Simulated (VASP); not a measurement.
# Ti2SiGe2 (P-3m1) in VASP: single point with PBE

Aim: the single point of Ti2SiGe2 with PBE.

Everything below comes from runs of VASP 6.6.1. Logs are shortened: lines on timing, memory, paths and dates and some standing lists are left out, and cuts for length are marked.

**1. The cell of the first run**

Symmetry: P-3m1, No. 164, trigonal system. The conventional cell has a = 2.990 Å, b = 2.990 Å, c = 10.692 Å, α = 90.00°, β = 90.00°, γ = 120.00°. Within 3.5 Å of Ti (site symmetry 3m) lie 3 Ge at 2.67 Å and 3 Si at 2.69 Å and 6 Ti at 2.99 Å. Si (site symmetry -3m) has 6 Ti at 2.69 Å and 6 Si at 2.99 Å within 3.6 Å. Within 3.3 Å of Ge (site symmetry 3m) lie 7 Ge at 2.49 to 2.99 Å and 3 Ti at 2.67 Å.

The cell was generated, and may not be a known phase.

**2. Single point, PBE, collinear spin**

The input, INCAR:

```
SYSTEM = Ti2SiGe2
  ALGO = Normal
  EDIFF = 1E-6
  ENCUT = 500
  GGA = PE
  GGA_COMPAT = .FALSE.
  ISIF = 2
  ISMEAR = 0
  ISPIN = 2
  LASPH = .TRUE.
  LCHARG = .TRUE.
  LELF = .TRUE.
  LMAXMIX = 4
  LORBIT = 11
  LREAL = .FALSE.
  LVHAR = .TRUE.
  LWAVE = .FALSE.
  MAGMOM = 1 1 0 0 0
  NBANDS = 40
  NELM = 200
  PREC = Accurate
  SIGMA = 0.1
```

The input, KPOINTS:

```
k-points
0
G
  6 6 2
  0 0 0
```

The input, POSCAR:

```
Ti2SiGe2
1.0
    2.9899148990      0.0000000000      0.0000000000
   -1.4949574495      2.5893422577      0.0000000000
    0.0000000000      0.0000000000     10.6919155831
Ti Si Ge
2 1 2
Direct
    0.3333333333      0.6666666667      0.1933599252
    0.6666666667      0.3333333333      0.8066400748
    0.0000000000      0.0000000000      0.0000000000
    0.0000000000      0.0000000000      0.3834906160
    0.0000000000      0.0000000000      0.6165093840
```

Potentials or basis: VASP PAW PBE potentials, release 64 (Ti_sv, Si, Ge_d).

Launch:

```console
$ cat potpaw_PBE.64/Ti_sv/POTCAR potpaw_PBE.64/Si/POTCAR potpaw_PBE.64/Ge_d/POTCAR > POTCAR
$ mpirun -np 1 vasp_std > vasp.out
```

OUTCAR:

```text
SYSTEM = Ti2SiGe2
   EDIFF = 1E-6
   ENCUT = 500
   GGA = PE
   ISIF = 2
   ISMEAR = 0
   ISPIN = 2
   LASPH = .TRUE.
   LORBIT = 11
   LREAL = .FALSE.
   NELM = 200
   PREC = Accurate

 ion  position               nearest neighbor table
   1  0.333  0.667  0.193-   4 2.67   4 2.67   4 2.67   3 2.69   3 2.69   3 2.69
   2  0.667  0.333  0.807-   5 2.67   5 2.67   5 2.67   3 2.69   3 2.69   3 2.69
   3  0.000  0.000  0.000-   1 2.69   2 2.69   2 2.69   1 2.69   2 2.69   1 2.69
   4  0.000  0.000  0.383-   5 2.49   1 2.67   1 2.67   1 2.67
   5  0.000  0.000  0.617-   4 2.49   2 2.67   2 2.67   2 2.67

  LATTYP: Found a hexagonal cell.
 ALAT       =     2.9899148990
 C/A-ratio  =     3.5759932788

  Lattice vectors:

 A1 = (   2.9899148990,   0.0000000000,   0.0000000000)
 A2 = (  -1.4949574495,   2.5893422577,   0.0000000000)
 A3 = (   0.0000000000,   0.0000000000,  10.6919155831)

Analysis of symmetry for initial positions (statically):
=====================================================================
 Subroutine PRICEL returns:
 Original cell was already a primitive cell.

 Routine SETGRP: Setting up the symmetry group for a
 hexagonal supercell.

 Subroutine GETGRP returns: Found 12 space group operations
 (whereof 12 operations were pure point group operations)
 out of a pool of 24 trial point group operations.

The static configuration has the point symmetry D_3d.

Analysis of symmetry for dynamics (positions and initial velocities):
=====================================================================
 Subroutine PRICEL returns:
 Original cell was already a primitive cell.

 Routine SETGRP: Setting up the symmetry group for a
 hexagonal supercell.

 Subroutine GETGRP returns: Found 12 space group operations
 (whereof 12 operations were pure point group operations)
 out of a pool of 24 trial point group operations.

The dynamic configuration has the point symmetry D_3d.

Analysis of structural, dynamic, and magnetic symmetry:
=====================================================================
 Subroutine PRICEL returns:
 Original cell was already a primitive cell.

 Routine SETGRP: Setting up the symmetry group for a
 hexagonal supercell.

 Subroutine GETGRP returns: Found 12 space group operations
 (whereof 12 operations were pure point group operations)
 out of a pool of 24 trial point group operations.

The overall configuration has the point symmetry D_3d.

 Subroutine INISYM returns: Found 12 space group operations
 (whereof 12 operations are pure point group operations),
 and found     1 'primitive' translations

[... 123 lines left out ...]
  volume of cell :       82.78
 maximum number of plane-waves:      2163
 NGX is ok and might be reduce to    24

 number of electron      56.0000029 magnetization       0.0002501

 Free energy of the ion-electron system (eV)
  ---------------------------------------------------
  ext. energy  EPLUGINS =         0.00000000
  ---------------------------------------------------
  free energy    TOTEN  =       -31.20978115 eV

  energy without entropy =      -31.19646595  energy(sigma->0) =      -31.20312355

 E-fermi :   8.4931     XC(G=0): -11.5598

 val. band max:        8.4100501600   @ k =   0.1667  -0.0000   0.5000
 cond. band min:       8.5398059826   @ k =   0.1667  -0.0000   0.5000
 fundamental gap:      0.1297558226
 Fermi energy:         8.4931319097

 spin component 1

 k-point     1 :       0.0000    0.0000    0.0000
  band No.  band energies     occupation
      1     -48.2966      1.00000
      2     -48.2964      1.00000
      3     -24.6226      1.00000
      4     -24.6146      1.00000
      5     -24.3524      1.00000
      6     -24.3524      1.00000
[... 591 lines left out ...]
     39      14.1656      0.00000
     40      14.1656      0.00000
 Fermi energy:         8.4931319097

 spin component 2

 k-point     1 :       0.0000    0.0000    0.0000
  band No.  band energies     occupation
      1     -48.2966      1.00000
      2     -48.2963      1.00000
      3     -24.6226      1.00000
      4     -24.6145      1.00000
      5     -24.3523      1.00000
      6     -24.3523      1.00000
[... 591 lines left out ...]
     39      14.1657      0.00000
     40      14.1657      0.00000

------------------------ aborting loop because EDIFF is reached ----------------------------------------

  FORCE on cell =-STRESS in cart. coord.  units (eV):
  Direction    XX          YY          ZZ          XY          YZ          ZX
  --------------------------------------------------------------------------------------
  -------------------------------------------------------------------------------------
  Total       -0.0125447     -0.0125447      0.1621863      0.0000000      0.0000000      0.0000000
  in kB       -0.2428103     -0.2428103      3.1392133      0.0000000      0.0000000      0.0000000
  external PRESSURE =       0.8845309 kB  Pullay stress =       0.0000000 kB

 VOLUME and BASIS-vectors are now :
 -----------------------------------------------------------------------------
  energy-cutoff  :      500.00
  volume of cell :       82.78
      direct lattice vectors                 reciprocal lattice vectors
     2.989914899  0.000000000  0.000000000     0.334457680  0.193099231  0.000000000
    -1.494957449  2.589342258  0.000000000     0.000000000  0.386198463  0.000000000
     0.000000000  0.000000000 10.691915583     0.000000000  0.000000000  0.093528610

 POSITION                                       TOTAL-FORCE (eV/Angst)
 -----------------------------------------------------------------------------------
     -0.00000      1.72623      2.06739        -0.000000      0.000000     -0.021256
      1.49496      0.86311      8.62453         0.000000     -0.000000      0.021256
      0.00000      0.00000      0.00000         0.000000      0.000000      0.000000
      0.00000      0.00000      4.10025        -0.000000     -0.000000      0.013318
      0.00000      0.00000      6.59167         0.000000      0.000000     -0.013318
 -----------------------------------------------------------------------------------
    total drift:                               -0.000000      0.000000      0.000000

  FREE ENERGIE OF THE ION-ELECTRON SYSTEM (eV)
  ---------------------------------------------------
  free  energy   TOTEN  =       -31.2097811478 eV

  energy  without entropy=      -31.1964659505  energy(sigma->0) =      -31.20312355

 total charge

# of ion       s       p       d       tot
------------------------------------------
    1        2.185   6.126   1.987  10.298
    2        2.185   6.126   1.987  10.298
    3        0.793   0.834   0.000   1.627
    4        1.171   1.137  10.039  12.347
    5        1.171   1.137  10.039  12.347
--------------------------------------------------
tot          7.505  15.361  24.052  46.917

 magnetization (x)

# of ion       s       p       d       tot
------------------------------------------
    1        0.000   0.000   0.000   0.000
    2        0.000   0.000   0.000   0.000
    3       -0.000  -0.000   0.000  -0.000
    4       -0.000  -0.000  -0.000  -0.000
    5       -0.000  -0.000  -0.000  -0.000
--------------------------------------------------
tot          0.000  -0.000   0.000   0.000
```

It took 5.1 min on 1 thread of Intel Xeon 8481C, shared host; peak memory 0.27 GiB.

What came out:

| Item | Value |
| --- | --- |
| Free energy | -31.2098 eV |
| Pressure | 0.1 GPa |
| Largest force | 0.021 eV/Å |
| Band gap on the k mesh | zero (filled and empty bands overlap) |
| Net moment | 0.00 μB per cell |
| Valence electrons inside the program's atomic spheres | Ti 10.30; Si 1.63; Ge 12.35 |

Forces in eV/Å, atoms in the order of the input:
```
Ti   0.000  0.000 -0.021
Ti   0.000  0.000  0.021
Si   0.000  0.000  0.000
Ge   0.000  0.000  0.013
Ge   0.000  0.000 -0.013
```

Caveat: the k points lie up to 0.40 Å⁻¹ apart, too coarse for converged energies and pressures of a metal.

The gap in the log of VASP goes by the Fermi energy; the results here count the filled bands.